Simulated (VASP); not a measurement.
# CoSn (P6/mmm) in VASP: a series of runs

CoSn is run at these levels: PBEsol; tasks: single point.

Everything below comes from runs of VASP 6.6.1. Logs are shortened: lines on timing, memory, paths and dates and some standing lists are left out, and cuts for length are marked.

**1. The cell of the first run**

It takes space group P6/mmm (No. 191, hexagonal). The conventional cell has a = 5.510 Å, b = 5.510 Å, c = 3.740 Å, α = 90.00°, β = 90.00°, γ = 120.00°. Co (site symmetry mmm) has 6 Sn at 2.46 to 2.76 Å and 4 Co at 2.76 Å within 3.2 Å. Sn (site symmetry -6m2) has 6 Co at 2.46 Å and 3 Sn at 3.18 Å within 3.2 Å. Within 3.8 Å of Sn (site symmetry 6/mmm) lie 6 Co at 2.76 Å and 14 Sn at 3.69 to 3.74 Å.

**2. Single point, PBEsol**

INCAR

```
  ALGO = Fast
  EDIFF = 1E-7
  ENCUT = 520
  GGA = PS
  ISIF = 2
  ISMEAR = 0
  LASPH = True
  LCHARG = False
  LREAL = False
  LWAVE = False
  NBANDS = 44
  NELM = 60
  PREC = Accurate
  SIGMA = 0.15
```

KPOINTS

```
k-points
0
Gamma
  12 12 12
```

POSCAR

```
CoSn
1.0
    5.5102827386      0.0000000000      0.0000000000
   -2.7551413693      4.7720448337      0.0000000000
    0.0000000000      0.0000000000      3.7404411593
Co Sn
3 3
Direct
    0.0000000000      0.5000000000      0.0000000000
    0.5000000000      0.5000000000      0.0000000000
    0.5000000000      0.0000000000      0.0000000000
    0.6666666667      0.3333333333      0.5000000000
    0.3333333333      0.6666666667      0.5000000000
    0.0000000000      0.0000000000      0.0000000000
```

Potentials or basis: VASP PAW PBE potentials, release 64 (Co, Sn_d).

Launch:

```console
> cat potpaw_PBE.64/Co/POTCAR potpaw_PBE.64/Sn_d/POTCAR > POTCAR
> mpirun -np 1 vasp_std > vasp.out
```

OUTCAR:

```text
EDIFF = 1E-7
   ENCUT = 520
   GGA = PS
   ISIF = 2
   ISMEAR = 0
   LASPH = True
   LREAL = False
   NELM = 60
   PREC = Accurate

 ion  position               nearest neighbor table
   1  0.000  0.500  0.000-   4 2.46   5 2.46   4 2.46   5 2.46   2 2.76   2 2.76   6 2.76   6 2.76
                             3 2.76   3 2.76
   2  0.500  0.500  0.000-   4 2.46   5 2.46   4 2.46   5 2.46   1 2.76   1 2.76   6 2.76   3 2.76
                             3 2.76   6 2.76
   3  0.500  0.000  0.000-   4 2.46   5 2.46   4 2.46   5 2.46   6 2.76   6 2.76   1 2.76   2 2.76
                             2 2.76   1 2.76
   4  0.667  0.333  0.500-   1 2.46   1 2.46   3 2.46   3 2.46   2 2.46   2 2.46   5 3.18   5 3.18
                             5 3.18   6 3.69   6 3.69   6 3.69   6 3.69   6 3.69   6 3.69
   5  0.333  0.667  0.500-   1 2.46   1 2.46   3 2.46   3 2.46   2 2.46   2 2.46   4 3.18   4 3.18
                             4 3.18   6 3.69   6 3.69   6 3.69   6 3.69   6 3.69   6 3.69
   6  0.000  0.000  0.000-   3 2.76   3 2.76   1 2.76   1 2.76   2 2.76   2 2.76   5 3.69   4 3.69
                             5 3.69   4 3.69   4 3.69   5 3.69   5 3.69   4 3.69   5 3.69   5 3.69

  LATTYP: Found a hexagonal cell.
 ALAT       =     5.5102827386
 C/A-ratio  =     0.6788111131

  Lattice vectors:

 A1 = (   5.5102827386,   0.0000000000,   0.0000000000)
 A2 = (  -2.7551413693,   4.7720448337,   0.0000000000)
 A3 = (   0.0000000000,   0.0000000000,   3.7404411593)

Analysis of symmetry for initial positions (statically):
=====================================================================
 Subroutine PRICEL returns:
 Original cell was already a primitive cell.

 Routine SETGRP: Setting up the symmetry group for a
 hexagonal supercell.

 Subroutine GETGRP returns: Found 24 space group operations
 (whereof 24 operations were pure point group operations)
 out of a pool of 24 trial point group operations.

The static configuration has the point symmetry D_6h.

Analysis of symmetry for dynamics (positions and initial velocities):
=====================================================================
 Subroutine PRICEL returns:
 Original cell was already a primitive cell.

 Routine SETGRP: Setting up the symmetry group for a
 hexagonal supercell.

 Subroutine GETGRP returns: Found 24 space group operations
 (whereof 24 operations were pure point group operations)
 out of a pool of 24 trial point group operations.

The dynamic configuration has the point symmetry D_6h.

 Subroutine INISYM returns: Found 24 space group operations
 (whereof 24 operations are pure point group operations),
 and found     1 'primitive' translations

----------------------------------------------------------------------------------------

                                     Primitive cell

  volume of cell :      98.3561

  direct lattice vectors                    reciprocal lattice vectors
     5.510282739  0.000000000  0.000000000     0.181478891  0.104776887  0.000000000
    -2.755141369  4.772044834  0.000000000     0.000000000  0.209553773  0.000000000
     0.000000000  0.000000000  3.740441159     0.000000000  0.000000000  0.267348144

  length of vectors
     5.510282739  5.510282739  3.740441159     0.209553773  0.209553773  0.267348144

  position of ions in fractional coordinates (direct lattice)
     1.000000000  0.500000000  0.000000000
     0.500000000  0.500000000  0.000000000
     0.500000000  0.000000000  0.000000000
     0.666666667  0.333333333  0.500000000
     0.333333333  0.666666667  0.500000000
     0.000000000  0.000000000  0.000000000

  ion indices of the primitive-cell ions
   primitive index   ion index
                 1           1
                 2           2
                 3           3
                 4           4
                 5           5
                 6           6

----------------------------------------------------------------------------------------

 KPOINTS: k-points

Automatic generation of k-mesh.
 Grid dimensions read from file:
 generate k-points for:   12   12   12

 Generating k-lattice:

  Cartesian coordinates                     Fractional coordinates (reciprocal lattice)
     0.015123241  0.008731407  0.000000000     0.083333333 -0.000000000  0.000000000
     0.000000000  0.017462814  0.000000000     0.000000000  0.083333333  0.000000000
     0.000000000  0.000000000  0.022279012     0.000000000  0.000000000  0.083333333

  Length of vectors
     0.017462814  0.017462814  0.022279012

  Shift w.r.t. Gamma in fractional coordinates (k-lattice)
     0.000000000  0.000000000  0.000000000

 Subroutine IBZKPT returns following result:
 ===========================================

 Found    133 irreducible k-points:

 Following reciprocal coordinates:
            Coordinates               Weight
  0.000000  0.000000  0.000000      1.000000
  0.083333  0.000000  0.000000      6.000000
  0.166667 -0.000000  0.000000      6.000000
  0.250000  0.000000  0.000000      6.000000
  0.333333  0.000000  0.000000      6.000000
  0.416667  0.000000  0.000000      6.000000
[... 16 lines left out ...]
  0.250000  0.000000  0.083333     12.000000
  0.333333  0.000000  0.083333     12.000000
 [... further k-points ...]
   k-points           NKPTS =    133   k-points in BZ     NKDIM =    133   number of bands    NBANDS=     44
   number of dos      NEDOS =    301   number of ions     NIONS =      6
   total plane-waves  NPLWV =  49392
   dimension x,y,z NGX =    42 NGY =   42 NGZ =   28
   dimension x,y,z NGXF=    84 NGYF=   84 NGZF=   56
   ions per type =               3   3
   NGX,Y,Z   is equivalent  to a cutoff of  12.67, 12.67, 12.44 a.u.
   NGXF,Y,Z  is equivalent  to a cutoff of  25.34, 25.34, 24.89 a.u.
 SYSTEM =  unknown system
   PREC   = accura    normal or accurate (medium, high low for compatibility)
   ISTART =      0    job   : 0-new  1-cont  2-samecut
   ICHARG =      2    charge: 1-file 2-atom 10-const
   ISPIN  =      1    spin polarized calculation?
   LNONCOLLINEAR =      F non collinear calculations
   LSORBIT =      F    spin-orbit coupling
   LASPH  =      T    aspherical Exc in radial PAW
   ENCUT  =  520.0 eV  38.22 Ry    6.18 a.u.  10.25 10.25  6.95*2*pi/ulx,y,z
   NELM   =     60;   NELMIN=  2; NELMDL= -5     # of ELM steps
   EDIFF  = 0.1E-06   stopping-criterion for ELM
   LREAL  =      F    real-space projection
   EDIFFG = 0.1E-05   stopping-criterion for IOM
   NSW    =      0    number of steps for IOM
   IBRION =     -1    ionic relax: 0-MD 1-quasi-New 2-CG
   NFREE  =      0    steps in history (QN), initial steepest desc. (CG)
   ISIF   =      2    stress and relaxation
   ISYM   =      2    0-nonsym 1-usesym 2-fastsym
   POTIM  = 0.5000    time-step for ionic-motion
   TEBEG  =    0.0;   TEEND  =   0.0 temperature during run
   PSTRESS=    0.0 pullay stress
   NELECT =      69.0000    total number of electrons
   NUPDOWN=      -1.0000    fix difference up-down
   EMIN   =  10.00;   EMAX   =-10.00  energy-range for DOS
   EFERMI =   0.00;   METHOD = LEGACY
   ISMEAR =     0;   SIGMA  =   0.15  broadening in eV -4-tet -1-fermi 0-gaus
   EFERMI_NEDOS =   21; number of points for ismear=-14 and -15
   IALGO  =     68    algorithm
   IMIX   =      4    mixing-type and parameters
     AMIX     =   0.40;   BMIX     =  1.00
     AMIX_MAG =   1.60;   BMIX_MAG =  1.00
  volume/ion in A,a.u.               =      16.39       110.62
  Fermi-wavevector in a.u.,A,eV,Ry     =   1.454646  2.748883 28.789878  2.115996
  Thomas-Fermi vector in A             =   2.571773
   LORBIT       =      0    0 simple, 1 ext, 2 COOP (PROOUT), +10 PAW based schemes
   GGA     = PS    functional components
   LHFCALC =     F    Hartree Fock is set to
   AEXX    =    0.0000 exact exchange contribution
   IVDW    =     0    specifies the selected vdW correction
   LEPSILON=     F    determine dielectric tensor
   LRPA    =     F    only Hartree local field effects (RPA)
 non-spin polarized calculation
 RMM-DIIS sequential band-by-band and
 Gauss-broadening in eV      SIGMA  =   0.15
  energy-cutoff  :      520.00
  volume of cell :       98.36
 maximum number of plane-waves:      2670
 NGX is ok and might be reduce to    42

 number of electron      69.0000052 magnetization

 Free energy of the ion-electron system (eV)
  ---------------------------------------------------
  ext. energy  EPLUGINS =         0.00000000
  ---------------------------------------------------
  free energy    TOTEN  =       -35.91707721 eV

  energy without entropy =      -35.87048159  energy(sigma->0) =      -35.89377940

 E-fermi :  10.2025     XC(G=0): -12.1019

 val. band max:       10.2022342197   @ k =   0.0000   0.0000   0.0833
 cond. band min:      10.2029753070   @ k =   0.0000   0.0000   0.1667
 fundamental gap:      0.0007410874
 Fermi energy:        10.2025210626

 k-point     1 :       0.0000    0.0000    0.0000
  band No.  band energies     occupation
      1     -11.3004      2.00000
      2     -11.1910      2.00000
      3     -11.1910      2.00000
      4     -11.0716      2.00000
      5     -11.0716      2.00000
      6     -10.9614      2.00000
[... 36 lines left out ...]
     43      17.8824      0.00000
     44      18.2324      0.00000

 k-point     2 :       0.0833    0.0000    0.0000
  band No.  band energies     occupation
      1     -11.3001      2.00000
      2     -11.1911      2.00000
      3     -11.1908      2.00000
      4     -11.0715      2.00000
      5     -11.0714      2.00000
      6     -10.9624      2.00000
[... 36 lines left out ...]
     43      17.3122      0.00000
     44      17.8125      0.00000

 k-point     3 :       0.1667   -0.0000    0.0000
  band No.  band energies     occupation
      1     -11.2993      2.00000
      2     -11.1914      2.00000
      3     -11.1902      2.00000
      4     -11.0713      2.00000
      5     -11.0707      2.00000
      6     -10.9720      2.00000
[... 976 lines left out ...]
     43      15.9238      0.00000
     44      17.3279      0.00000

 k-point    24 :       0.3333    0.0000    0.0833
  band No.  band energies     occupation
      1     -11.2937      2.00000
      2     -11.1934      2.00000
      3     -11.1897      2.00000
      4     -11.0729      2.00000
      5     -11.0693      2.00000
      6     -10.9922      2.00000
[... 36 lines left out ...]
     43      16.1086      0.00000
     44      16.9902      0.00000

 [... further k-points ...]
[... 5 lines left out ...]
  --------------------------------------------------------------------------------------
  -------------------------------------------------------------------------------------
  Total       -3.6170174     -3.6170174     14.1200515      0.0000000     -0.0000000     -0.0000000
  in kB      -58.9196226    -58.9196226    230.0094278      0.0000000     -0.0000000     -0.0000000
  external PRESSURE =      37.3900609 kB  Pullay stress =       0.0000000 kB

 VOLUME and BASIS-vectors are now :
 -----------------------------------------------------------------------------
  energy-cutoff  :      520.00
  volume of cell :       98.36
      direct lattice vectors                 reciprocal lattice vectors
     5.510282739  0.000000000  0.000000000     0.181478891  0.104776887  0.000000000
    -2.755141369  4.772044834  0.000000000     0.000000000  0.209553773  0.000000000
     0.000000000  0.000000000  3.740441159     0.000000000  0.000000000  0.267348144

 POSITION                                       TOTAL-FORCE (eV/Angst)
 -----------------------------------------------------------------------------------
     -1.37757      2.38602      0.00000         0.000000      0.000000      0.000000
      1.37757      2.38602      0.00000         0.000000      0.000000      0.000000
      2.75514      0.00000      0.00000         0.000000      0.000000      0.000000
      2.75514      1.59068      1.87022        -0.000000      0.000000      0.000000
     -0.00000      3.18136      1.87022         0.000000      0.000000      0.000000
      0.00000      0.00000      0.00000         0.000000      0.000000      0.000000
 -----------------------------------------------------------------------------------
    total drift:                                0.000000      0.000000     -0.000000

  FREE ENERGIE OF THE ION-ELECTRON SYSTEM (eV)
  ---------------------------------------------------
  free  energy   TOTEN  =       -35.9170772061 eV

  energy  without entropy=      -35.8704815912  energy(sigma->0) =      -35.89377940
```

Wall time 9.2 min (1 thread of AMD EPYC 9R45 (Zen 5), shared host); peak memory 0.51 GiB.

What came out:

```
Free energy            : -35.9171 eV
Pressure               : 3.7 GPa
Band gap on the k mesh : zero (an odd number of electrons rules out a gap without spin polarisation)
```

Stress tensor (GPa, compression positive):
```
-5.89  0.00  0.00
 0.00 -5.89  0.00
 0.00  0.00 23.00
```

Caveat: the stress differs along the axes, from -6 to 23 GPa; the PAW data sets were made with another functional, which shifts forces and pressure a little; spin-orbit coupling is left out, which moves the levels of the heavy elements; the run has no spin polarisation. Spin polarisation is off, so any magnetic state and its effect on volume and gap are missing.

**3. Single point, PBEsol**

INCAR

```
ALGO = Fast
EDIFF = 1E-6
ENCUT = 520
GGA = PS
ISIF = 2
ISMEAR = 0
LASPH = True
LCHARG = False
LREAL = False
LWAVE = False
NBANDS = 44
NELM = 60
PREC = Accurate
SIGMA = 0.15
```

KPOINTS is that of step 2.

Changes to POSCAR since step 2:

```diff
@@ -2,5 +2,5 @@
 1.0
-    5.5102827386      0.0000000000      0.0000000000
-   -2.7551413693      4.7720448337      0.0000000000
-    0.0000000000      0.0000000000      3.7404411593
+    4.9119406436      0.0000000000      0.0000000000
+   -2.4559703218      4.2538653792      0.0000000000
+    0.0000000000      0.0000000000      4.7072186764
 Co Sn
```

Potentials or basis: VASP PAW PBE potentials, release 64 (Co, Sn_d).

Launch:

```console
> cat potpaw_PBE.64/Co/POTCAR potpaw_PBE.64/Sn_d/POTCAR > POTCAR
> mpirun -np 1 vasp_std > vasp.out
```

It took 7.9 min on 1 thread of AMD EPYC 9R45 (Zen 5), shared host; peak memory 0.52 GiB.

Results (log left out):

```
Free energy            : -35.6274 eV
Pressure               : 5.7 GPa
Band gap on the k mesh : zero (an odd number of electrons rules out a gap without spin polarisation)
```

Stress tensor (GPa, compression positive):
```
 17.33   0.00   0.00
  0.00  17.33   0.00
  0.00   0.00 -17.50
```

Levels at points of the mesh, in eV from the Fermi level:
```csv
k point,band 32,band 33,band 34,band 35,band 36,band 37,band 38,band 39
"(0.00, 0.00, 0.00)",-0.34,-0.06,-0.06,0.32,0.88,1.23,1.23,2.36
"(0.50, 0.00, 0.00)",-0.33,-0.11,0.43,0.79,0.80,1.00,1.28,2.87
"(0.00, 0.00, 0.50)",-0.35,-0.32,-0.32,-0.09,-0.09,0.38,0.57,0.88
"(0.50, 0.00, 0.50)",-1.00,-0.64,-0.33,-0.15,0.05,0.45,1.79,4.41
```

Caveat: the stress differs along the axes, from -17 to 17 GPa; the PAW data sets were made with another functional, which shifts forces and pressure a little; spin-orbit coupling is left out, which moves the levels of the heavy elements; the run has no spin polarisation. Spin polarisation is off, so any magnetic state and its effect on volume and gap are missing.
